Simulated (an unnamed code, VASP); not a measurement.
**One calculation of TaSi2, two programs**

File INCAR:

```
SYSTEM = TaSi2
  PREC = Accurate
  ENCUT = 600
  EDIFF = 1E-7
  ISMEAR = -1
  SIGMA = 0.15
  LREAL = .FALSE.
  LASPH = .TRUE.
  NELM = 100
  ALGO = Normal
  ISIF = 3
  LWAVE = .FALSE.
  LCHARG = .FALSE.
  GGA = PE
  IBRION = 2
  NSW = 80
  EDIFFG = -0.001
```

Contents of KPOINTS:

```
Automatic mesh
0
G
  9 9 6
  0 0 0
```

Contents of POSCAR:

```
TaSi2
1.0
    4.8059574354      0.0000000029      0.0000000000
   -2.4029787202      4.1620812271      0.0000000000
    0.0000000000      0.0000000000      6.5997038164
Ta Si
3 6
Direct
    0.0000000000      0.5000000000      0.1666666667
    0.5000000000      0.5000000000      0.8333333333
    0.5000000000      0.0000000000      0.5000000000
    0.8410803594      0.6821607188      0.5000000000
    0.1589196406      0.8410803594      0.8333333333
    0.6821607188      0.8410803594      0.1666666667
    0.1589196406      0.3178392812      0.5000000000
    0.8410803594      0.1589196406      0.8333333333
    0.3178392812      0.1589196406      0.1666666667
```

Input for the unnamed code:

```yaml
crystal:
  lattice:
    - [4.8059574354, 2.9e-09, 0.0]
    - [-2.4029787202, 4.1620812271, 0.0]
    - [0.0, 0.0, 6.5997038164]
  atoms:
    - { symbol: Ta, position: [0.0, 0.5, 0.1666666667] }
    - { symbol: Ta, position: [0.5, 0.5, 0.8333333333] }
    - { symbol: Ta, position: [0.5, 0.0, 0.5] }
    - { symbol: Si, position: [0.8410803594, 0.6821607188, 0.5] }
    - { symbol: Si, position: [0.1589196406, 0.8410803594, 0.8333333333] }
    - { symbol: Si, position: [0.6821607188, 0.8410803594, 0.1666666667] }
    - { symbol: Si, position: [0.1589196406, 0.3178392812, 0.5] }
    - { symbol: Si, position: [0.8410803594, 0.1589196406, 0.8333333333] }
    - { symbol: Si, position: [0.3178392812, 0.1589196406, 0.1666666667] }
basis:
  ecutwfc: 420
kpoints:
  mp_grid: { grid: [9, 9, 6] }
hamiltonian:
  xc: pbe
  pseudopotentials: { kind: paw, paw: { folder: soft_1 } }
scf:
  occupations: { method: fermi_dirac, width: 0.15 }
output:
  forces: true
  stress: true
  eigenvalues: true
relax:
  adjacent_minimum: "off"
  f_tol: 0.001
  max_steps: 60
  cell: { stress_tol: 0.01 }
```

Alike in both runs: task relaxation of cell and atoms; functional PBE; k mesh 9 × 9 × 6; occupations fermi-dirac, width 0.15 eV; no spin polarisation.

```csv
,VASP,unnamed code
version,VASP 6.6.1,unnamed code
potentials or method,"VASP PAW PBE potentials, release 64 (Ta_pv, Si)","scalar-relativistic, plane waves, PAW"
plane-wave cutoff (eV),600,420
valence electrons in the cell,57,63
```

|  | VASP | unnamed code | unnamed code less VASP |
| --- | --- | --- | --- |
| gap on the k mesh at the Fermi level, each at its own relaxed structure (eV) | none | none | - |
| relaxed volume (Å³/atom) | 14.67 | 14.67 | -0.001 |
| relaxed length of the cell vector where the two differ most in proportion (Å) | 6.609 | 6.609 | -0.0002 |

A gap of «none» marks a metal or a gap that the smearing closes. VASP's potentials hold 57 valence electrons a cell and the unnamed code's 63, so a difference there can come from the potentials and not from the codes.

Neither program's run includes spin-orbit coupling.

Cost of the runs:

|  | unnamed code | VASP |
| --- | --- | --- |
| wall time | 8.8 s | not given |
| run on | 8 threads | 1 core |
| processor | Intel Xeon 6975P-C (Granite Rapids) | Intel Xeon 6975P-C (Granite Rapids) |
| launch command | `dft run input.yaml --threads 8 --pin off --max-ram 24576MiB --backend cpu --events-out ev --progress --plain --runs-dir out` | `mpirun -np 1 vasp_std > vasp.out` |

Each time is that of a single run on a shared host, so it is rough. The unnamed code's time covers its whole relaxation, of 5 steps. The unnamed code was a development build. These times show the scale of the cost.
